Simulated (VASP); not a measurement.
# TePb2S (C2/m) in VASP: single point with LDA

Aim: the single point of TePb2S with LDA.

Everything below comes from runs of VASP 6.6.1. Logs are shortened: lines on timing, memory, paths and dates and some standing lists are left out, and cuts for length are marked.

## Step 1: The cell of the first run

The structure is monoclinic, space group C2/m (No. 12). Conventional cell: a = 7.487 Å, b = 4.323 Å, c = 7.469 Å, α = 90.00°, β = 109.52°, γ = 90.00°. Te (site symmetry 2/m) has 6 Pb at 3.05 to 3.23 Å within 4.0 Å. Within 3.9 Å of Pb (site symmetry m) lie 3 S at 2.89 to 3.08 Å and 3 Te at 3.05 to 3.23 Å and 1 Pb at 3.83 Å. S (site symmetry 2/m) has 6 Pb at 2.89 to 3.08 Å within 3.8 Å.

## Step 2: Single point, LDA (atoms displaced along a vibrational mode)

Contents of INCAR:

```
SYSTEM = TePb2S
ALGO     = Normal         ! electronic algorithm
EDIFF    = 1E-6           ! SCF threshold, eV
ENCUT    = 500            ! plane-wave cutoff, eV
GGA_COMPAT= .False.      
ISIF     = 2              ! what is computed and relaxed
ISMEAR   = 0              ! smearing method
LASPH    = .True.         ! aspherical terms in the spheres
LCHARG   = .True.         ! write CHGCAR
LELF     = .True.         ! ELF
LREAL    = .False.        ! projectors in reciprocal space
LVHAR    = .True.       
LWAVE    = .False.        ! write WAVECAR
NBANDS   = 28             ! bands
NELM     = 120            ! most SCF steps
PREC     = Accurate       ! precision mode
SIGMA    = 0.05           ! smearing width, eV
```

Contents of KPOINTS:

```
k-points
0
Gamma
  9 9 9
  0 0 0
```

Contents of POSCAR:

```
TePb2S
1.0
    2.1613616598      1.2478627361      7.0396532583
   -2.1613616598      1.2478627361      7.0396532583
    0.0000000000     -2.4957254723      7.0396532583
Te Pb S
1 2 1
Direct
    0.5000000000      0.5000000000      0.5000000000
    0.7207272345      0.7207272345      0.7820320542
    0.2792727655      0.2792727655      0.2179679458
    0.0000000000      0.0000000000      0.0000000000
```

Potentials or basis: VASP PAW LDA potentials, release 64 (Te, Pb_d, S).

On the command line:

```sh
$ cat potpaw_LDA.64/Te/POTCAR potpaw_LDA.64/Pb_d/POTCAR potpaw_LDA.64/S/POTCAR > POTCAR
$ mpirun -np 1 vasp_std > vasp.out
```

OUTCAR:

```text
SYSTEM = TePb2S
   EDIFF = 1E-6
   ENCUT = 500
   ISIF = 2
   ISMEAR = 0
   LASPH = .True.
   LREAL = .False.
   NELM = 120
   PREC = Accurate

 ion  position               nearest neighbor table
   1  0.500  0.500  0.500-   3 3.05   2 3.05   3 3.23   3 3.23   2 3.23   2 3.23
   2  0.721  0.721  0.782-   4 2.89   4 2.89   1 3.05   4 3.08   1 3.23   1 3.23   3 3.83   3 4.12
                             3 4.12
   3  0.279  0.279  0.218-   4 2.89   4 2.89   1 3.05   4 3.08   1 3.23   1 3.23   2 3.83   2 4.12
                             2 4.12
   4  0.000  0.000  0.000-   2 2.89   2 2.89   3 2.89   3 2.89   2 3.08   3 3.08

  LATTYP: Found a trigonal (rhomboedric) cell.
 ALAT       =     7.4689600099
 COS(alpha) =     0.8325193592

  Lattice vectors:

 A1 = (   2.1613616598,   1.2478627361,   7.0396532583)
 A2 = (  -2.1613616598,   1.2478627361,   7.0396532583)
 A3 = (   0.0000000000,  -2.4957254723,   7.0396532583)

Analysis of symmetry for initial positions (statically):
=====================================================================
 Subroutine PRICEL returns:
 Original cell was already a primitive cell.

 Routine SETGRP: Setting up the symmetry group for a
 trigonal (rhombohedral) supercell.

 Subroutine GETGRP returns: Found  4 space group operations
 (whereof  4 operations were pure point group operations)
 out of a pool of 12 trial point group operations.

The static configuration has the point symmetry C_2h.

Analysis of symmetry for dynamics (positions and initial velocities):
=====================================================================
 Subroutine PRICEL returns:
 Original cell was already a primitive cell.

 Routine SETGRP: Setting up the symmetry group for a
 trigonal (rhombohedral) supercell.

 Subroutine GETGRP returns: Found  4 space group operations
 (whereof  4 operations were pure point group operations)
 out of a pool of 12 trial point group operations.

The dynamic configuration has the point symmetry C_2h.

 Subroutine INISYM returns: Found  4 space group operations
 (whereof  4 operations are pure point group operations),
 and found     1 'primitive' translations

----------------------------------------------------------------------------------------

                                     Primitive cell

  volume of cell :     113.9192

  direct lattice vectors                    reciprocal lattice vectors
     2.161361660  1.247862736  7.039653258     0.231335648  0.133561699  0.047350817
    -2.161361660  1.247862736  7.039653258    -0.231335648  0.133561699  0.047350817
     0.000000000 -2.495725472  7.039653258     0.000000000 -0.267123397  0.047350817

  length of vectors
     7.468960010  7.468960010  7.468960010     0.271287687  0.271287687  0.271287687

  position of ions in fractional coordinates (direct lattice)
     0.500000000  0.500000000  0.500000000
     0.720727235  0.720727235  0.782032054
     0.279272765  0.279272765  0.217967946
     0.000000000  0.000000000  0.000000000

  ion indices of the primitive-cell ions
   primitive index   ion index
                 1           1
                 2           2
                 3           3
                 4           4

----------------------------------------------------------------------------------------

 KPOINTS: k-points

Automatic generation of k-mesh.
 Grid dimensions read from file:
 generate k-points for:    9    9    9

 Generating k-lattice:

  Cartesian coordinates                     Fractional coordinates (reciprocal lattice)
     0.025703961  0.014840189  0.005261202     0.111111111  0.000000000  0.000000000
    -0.025703961  0.014840189  0.005261202     0.000000000  0.111111111  0.000000000
     0.000000000 -0.029680377  0.005261202     0.000000000  0.000000000  0.111111111

  Length of vectors
     0.030143076  0.030143076  0.030143076

  Shift w.r.t. Gamma in fractional coordinates (k-lattice)
     0.000000000  0.000000000  0.000000000

 Subroutine IBZKPT returns following result:
 ===========================================

 Found    205 irreducible k-points:

 Following reciprocal coordinates:
            Coordinates               Weight
  0.000000  0.000000  0.000000      1.000000
  0.111111 -0.000000  0.000000      4.000000
  0.000000  0.000000  0.111111      2.000000
  0.222222 -0.000000  0.000000      4.000000
  0.000000  0.000000  0.222222      2.000000
  0.333333  0.000000  0.000000      4.000000
[... 16 lines left out ...]
  0.111111 -0.000000 -0.444444      4.000000
 -0.333333  0.111111 -0.000000      4.000000
 [... further k-points ...]
   k-points           NKPTS =    205   k-points in BZ     NKDIM =    205   number of bands    NBANDS=     28
   number of dos      NEDOS =    301   number of ions     NIONS =      4
   total plane-waves  NPLWV = 157464
   dimension x,y,z NGX =    54 NGY =   54 NGZ =   54
   dimension x,y,z NGXF=   108 NGYF=  108 NGZF=  108
   ions per type =               1   2   1
   NGX,Y,Z   is equivalent  to a cutoff of  12.02, 12.02, 12.02 a.u.
   NGXF,Y,Z  is equivalent  to a cutoff of  24.04, 24.04, 24.04 a.u.
 SYSTEM =  TePb2S
   PREC   = accura    normal or accurate (medium, high low for compatibility)
   ISTART =      0    job   : 0-new  1-cont  2-samecut
   ICHARG =      2    charge: 1-file 2-atom 10-const
   ISPIN  =      1    spin polarized calculation?
   LNONCOLLINEAR =      F non collinear calculations
   LSORBIT =      F    spin-orbit coupling
   LASPH  =      T    aspherical Exc in radial PAW
   ENCUT  =  500.0 eV  36.75 Ry    6.06 a.u.  13.62 13.62 13.62*2*pi/ulx,y,z
   NELM   =    120;   NELMIN=  2; NELMDL= -5     # of ELM steps
   EDIFF  = 0.1E-05   stopping-criterion for ELM
   LREAL  =      F    real-space projection
[... 7 lines left out ...]
   TEBEG  =    0.0;   TEEND  =   0.0 temperature during run
   PSTRESS=    0.0 pullay stress
   NELECT =      40.0000    total number of electrons
   NUPDOWN=      -1.0000    fix difference up-down
   EMIN   =  10.00;   EMAX   =-10.00  energy-range for DOS
   EFERMI =   0.00;   METHOD = LEGACY
   ISMEAR =     0;   SIGMA  =   0.05  broadening in eV -4-tet -1-fermi 0-gaus
   EFERMI_NEDOS =   21; number of points for ismear=-14 and -15
   IALGO  =     38    algorithm
   IMIX   =      4    mixing-type and parameters
     AMIX     =   0.40;   BMIX     =  1.00
     AMIX_MAG =   1.60;   BMIX_MAG =  1.00
  volume/ion in A,a.u.               =      28.48       192.19
  Fermi-wavevector in a.u.,A,eV,Ry     =   1.154948  2.182536 18.148889  1.333906
  Thomas-Fermi vector in A             =   2.291581
   LORBIT       =      0    0 simple, 1 ext, 2 COOP (PROOUT), +10 PAW based schemes
   GGA     = CA    functional components
   LHFCALC =     F    Hartree Fock is set to
   AEXX    =    0.0000 exact exchange contribution
   IVDW    =     0    specifies the selected vdW correction
   LEPSILON=     F    determine dielectric tensor
   LRPA    =     F    only Hartree local field effects (RPA)
 non-spin polarized calculation
 Gauss-broadening in eV      SIGMA  =   0.05
  energy-cutoff  :      500.00
  volume of cell :      113.92
 maximum number of plane-waves:      2917
   NGX = 27   NGY = 27   NGZ = 27

 number of electron      39.9999997 magnetization

 Free energy of the ion-electron system (eV)
  ---------------------------------------------------
  ext. energy  EPLUGINS =         0.00000000
  ---------------------------------------------------
  free energy    TOTEN  =       -18.63586400 eV

  energy without entropy =      -18.63586400  energy(sigma->0) =      -18.63586400

 E-fermi :   6.3071     XC(G=0):  -9.9985

 val. band max:        6.1350729666   @ k =   0.0000   0.0000   0.0000
 cond. band min:       6.4839507974   @ k =  -0.4444  -0.4444   0.1111
 fundamental gap:      0.3488778307
 Fermi energy:         6.3071030930

 k-point     1 :       0.0000    0.0000    0.0000
  band No.  band energies     occupation
      1     -10.7233      2.00000
      2     -10.7205      2.00000
      3     -10.7139      2.00000
      4     -10.6910      2.00000
      5     -10.6907      2.00000
      6     -10.6866      2.00000
[... 20 lines left out ...]
     27      12.0774      0.00000
     28      12.2288      0.00000

 k-point     2 :       0.1111   -0.0000    0.0000
  band No.  band energies     occupation
      1     -10.7342      2.00000
      2     -10.7191      2.00000
      3     -10.7128      2.00000
      4     -10.6907      2.00000
      5     -10.6872      2.00000
      6     -10.6854      2.00000
[... 20 lines left out ...]
     27      11.8093      0.00000
     28      12.5071      0.00000

 k-point     3 :       0.0000    0.0000    0.1111
  band No.  band energies     occupation
      1     -10.7317      2.00000
      2     -10.7197      2.00000
      3     -10.7154      2.00000
      4     -10.6929      2.00000
      5     -10.6867      2.00000
      6     -10.6857      2.00000
[... 20 lines left out ...]
     27      11.7797      0.00000
     28      12.5268      0.00000

 k-point     4 :       0.2222   -0.0000    0.0000
  band No.  band energies     occupation
      1     -10.7592      2.00000
      2     -10.7228      2.00000
      3     -10.7064      2.00000
      4     -10.6943      2.00000
      5     -10.6919      2.00000
      6     -10.6787      2.00000
[... 578 lines left out ...]
     27      12.1018      0.00000
     28      12.5411      0.00000

 k-point    23 :       0.1111   -0.0000   -0.4444
  band No.  band energies     occupation
      1     -10.7946      2.00000
      2     -10.7495      2.00000
      3     -10.7124      2.00000
      4     -10.7025      2.00000
      5     -10.6815      2.00000
      6     -10.6741      2.00000
[... 20 lines left out ...]
     27      11.8309      0.00000
     28      12.8407      0.00000

 k-point    24 :      -0.3333    0.1111   -0.0000
  band No.  band energies     occupation
      1     -10.7964      2.00000
      2     -10.7395      2.00000
      3     -10.7066      2.00000
      4     -10.6976      2.00000
      5     -10.6879      2.00000
      6     -10.6756      2.00000
[... 20 lines left out ...]
     27      12.2332      0.00000
     28      12.4900      0.00000

 [... further k-points ...]
[... 5 lines left out ...]
  --------------------------------------------------------------------------------------
  -------------------------------------------------------------------------------------
  Total       -0.1175837      0.6144764      0.3899879      0.0000000     -0.3924873      0.0000000
  in kB       -1.6537160      8.6420948      5.4848529      0.0000000     -5.5200048      0.0000000
  external PRESSURE =       4.1577439 kB  Pullay stress =       0.0000000 kB

 VOLUME and BASIS-vectors are now :
 -----------------------------------------------------------------------------
  energy-cutoff  :      500.00
  volume of cell :      113.92
      direct lattice vectors                 reciprocal lattice vectors
     2.161361660  1.247862736  7.039653258     0.231335648  0.133561699  0.047350817
    -2.161361660  1.247862736  7.039653258    -0.231335648  0.133561699  0.047350817
     0.000000000 -2.495725472  7.039653258     0.000000000 -0.267123397  0.047350817

 POSITION                                       TOTAL-FORCE (eV/Angst)
 -----------------------------------------------------------------------------------
      0.00000     -0.00000     10.55948         0.000000      0.000000     -0.000000
      0.00000     -0.15300     15.65257         0.000000      0.416935     -0.011136
      0.00000      0.15300      5.46639         0.000000     -0.416935      0.011136
      0.00000      0.00000      0.00000         0.000000      0.000000      0.000000
 -----------------------------------------------------------------------------------
    total drift:                               -0.000000     -0.000000      0.000000

  FREE ENERGIE OF THE ION-ELECTRON SYSTEM (eV)
  ---------------------------------------------------
  free  energy   TOTEN  =       -18.6358640048 eV

  energy  without entropy=      -18.6358640042  energy(sigma->0) =      -18.63586400
```

It took 9.9 min on 1 thread of Intel Xeon 6975P-C (Granite Rapids), shared host; peak memory 0.72 GiB.

What came out:

```yaml
Free_energy: -18.6359 eV
Pressure: 0.4 GPa
Largest_force: 0.417 eV/Å
Band_gap_on_the_k_mesh: 0.35 eV (least direct gap 0.41 eV)
```

Forces on the atoms (eV/Å):
```
Te   0.000  0.000  0.000
Pb   0.000  0.417 -0.011
Pb   0.000 -0.417  0.011
S    0.000  0.000  0.000
```

Levels at points of the mesh, in eV from the valence-band top:
| k point | band 18 | band 19 | band 20 | band 21 | band 22 | band 23 |
| --- | --- | --- | --- | --- | --- | --- |
| (0.00, 0.00, 0.00) | -1.11 | -0.73 | 0.00 | 0.41 | 1.30 | 1.40 |

Caveat: the cell differs from its parent crystal (atoms displaced along a vibrational mode); spin-orbit coupling is left out, which moves the levels of the heavy elements; an odd mesh through Γ misses points on the zone boundary, where band edges can lie.
